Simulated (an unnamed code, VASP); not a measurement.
# Two plane-wave programs on S

INCAR

```
SYSTEM = S
PREC     = Accurate       ! precision mode
ENCUT    = 600            ! plane-wave cutoff, eV
EDIFF    = 1E-7           ! SCF threshold, eV
ISMEAR   = -1             ! smearing method
SIGMA    = 0.05           ! smearing width, eV
LREAL    = Auto         
LASPH    = .True.         ! aspherical terms in the spheres
NELM     = 60             ! most SCF steps
ALGO     = Normal         ! electronic algorithm
ISIF     = 3              ! what is computed and relaxed
LWAVE    = .False.        ! write WAVECAR
LCHARG   = .False.        ! write CHGCAR
GGA      = PS             ! functional
IBRION   = 2              ! ionic algorithm
NSW      = 80             ! ionic steps
EDIFFG   = -0.02          ! ionic threshold
LUSENCCL = .False.
```

KPOINTS

```
Automatic mesh
0
Gamma
  3 3 3
  0 0 0
```

Contents of POSCAR:

```
S
1.0
    0.0000000000      6.4330000000     12.2430000000
    5.2325000000      0.0000000000     12.2430000000
    5.2325000000      6.4330000000      0.0000000000
S
32
Direct
    0.3649000000      0.4821000000      0.4797000000
    0.6733000000      0.4797000000      0.4821000000
    0.4797000000      0.6733000000      0.3649000000
    0.4821000000      0.3649000000      0.6733000000
    0.5767000000      0.7703000000      0.7679000000
    0.7703000000      0.5767000000      0.8851000000
    0.7679000000      0.8851000000      0.5767000000
    0.8851000000      0.7679000000      0.7703000000
    0.2345000000      0.3629000000      0.4553000000
    0.9473000000      0.4553000000      0.3629000000
    0.4553000000      0.9473000000      0.2345000000
    0.3629000000      0.2345000000      0.9473000000
    0.3027000000      0.7947000000      0.8871000000
    0.7947000000      0.3027000000      0.0155000000
    0.8871000000      0.0155000000      0.3027000000
    0.0155000000      0.8871000000      0.7947000000
    0.4346000000      0.3074000000      0.3564000000
    0.9016000000      0.3564000000      0.3074000000
    0.3564000000      0.9016000000      0.4346000000
    0.3074000000      0.4346000000      0.9016000000
    0.3484000000      0.8936000000      0.9426000000
    0.8936000000      0.3484000000      0.8154000000
    0.9426000000      0.8154000000      0.3484000000
    0.8154000000      0.9426000000      0.8936000000
    0.8751000000      0.6329000000      0.1895000000
    0.6329000000      0.8751000000      0.3025000000
    0.1895000000      0.3025000000      0.8751000000
    0.3025000000      0.1895000000      0.6329000000
    0.6171000000      0.3749000000      0.9475000000
    0.0605000000      0.9475000000      0.3749000000
    0.9475000000      0.0605000000      0.6171000000
    0.3749000000      0.6171000000      0.0605000000
```

Input for the unnamed code:

```yaml
crystal:
  lattice:
    - [0.0, 6.433, 12.243]
    - [5.2325, 0.0, 12.243]
    - [5.2325, 6.433, 0.0]
  atoms:
    - { symbol: S, position: [0.3649, 0.4821, 0.4797] }
    - { symbol: S, position: [0.6733, 0.4797, 0.4821] }
    - { symbol: S, position: [0.4797, 0.6733, 0.3649] }
    - { symbol: S, position: [0.4821, 0.3649, 0.6733] }
    - { symbol: S, position: [0.5767, 0.7703, 0.7679] }
    - { symbol: S, position: [0.7703, 0.5767, 0.8851] }
    - { symbol: S, position: [0.7679, 0.8851, 0.5767] }
    - { symbol: S, position: [0.8851, 0.7679, 0.7703] }
    - { symbol: S, position: [0.2345, 0.3629, 0.4553] }
    - { symbol: S, position: [0.9473, 0.4553, 0.3629] }
    - { symbol: S, position: [0.4553, 0.9473, 0.2345] }
    - { symbol: S, position: [0.3629, 0.2345, 0.9473] }
    - { symbol: S, position: [0.3027, 0.7947, 0.8871] }
    - { symbol: S, position: [0.7947, 0.3027, 0.0155] }
    - { symbol: S, position: [0.8871, 0.0155, 0.3027] }
    - { symbol: S, position: [0.0155, 0.8871, 0.7947] }
    - { symbol: S, position: [0.4346, 0.3074, 0.3564] }
    - { symbol: S, position: [0.9016, 0.3564, 0.3074] }
    - { symbol: S, position: [0.3564, 0.9016, 0.4346] }
    - { symbol: S, position: [0.3074, 0.4346, 0.9016] }
    - { symbol: S, position: [0.3484, 0.8936, 0.9426] }
    - { symbol: S, position: [0.8936, 0.3484, 0.8154] }
    - { symbol: S, position: [0.9426, 0.8154, 0.3484] }
    - { symbol: S, position: [0.8154, 0.9426, 0.8936] }
    - { symbol: S, position: [0.8751, 0.6329, 0.1895] }
    - { symbol: S, position: [0.6329, 0.8751, 0.3025] }
    - { symbol: S, position: [0.1895, 0.3025, 0.8751] }
    - { symbol: S, position: [0.3025, 0.1895, 0.6329] }
    - { symbol: S, position: [0.6171, 0.3749, 0.9475] }
    - { symbol: S, position: [0.0605, 0.9475, 0.3749] }
    - { symbol: S, position: [0.9475, 0.0605, 0.6171] }
    - { symbol: S, position: [0.3749, 0.6171, 0.0605] }
hamiltonian:
  xc: pbesol
  pseudopotentials:
    kind: paw
    paw:
      S: "pseudopotentials/S.paw"
basis:
  ecutwfc: 420
  fft_grid_basis: typed
kpoints:
  mp_grid: { grid: [3, 3, 3], shift: [0, 0, 0] }
magnetization:
  spin_polarized: false
scf:
  occupations: { method: fermi_dirac, width: 0.05 }
relax:
  max_steps: 60
  f_tol: 0.02
  cell: {}
```

Alike in both runs: task relaxation of cell and atoms; functional PBEsol; k mesh 3 × 3 × 3; occupations fermi-dirac, width 0.05 eV; no spin polarisation.

```csv
,VASP,unnamed code
version,VASP 6.6.1,unnamed code
potentials or method,"VASP PAW PBE potentials, release 64 (S)","plane waves (420 eV) with PAW, scalar-relativistic"
plane-wave cutoff (eV),600,420
valence electrons in the cell,192,192
```

```tsv
	VASP	unnamed code	unnamed code less VASP
relaxed volume (Å³/atom)	26.17	26.04	-0.128
relaxed length of the cell vector where the two differ most in proportion (Å)	13.932	13.762	-0.1707
```

VASP's potentials were made for PBE, not for PBEsol, and the unnamed code warns of the same on its side.
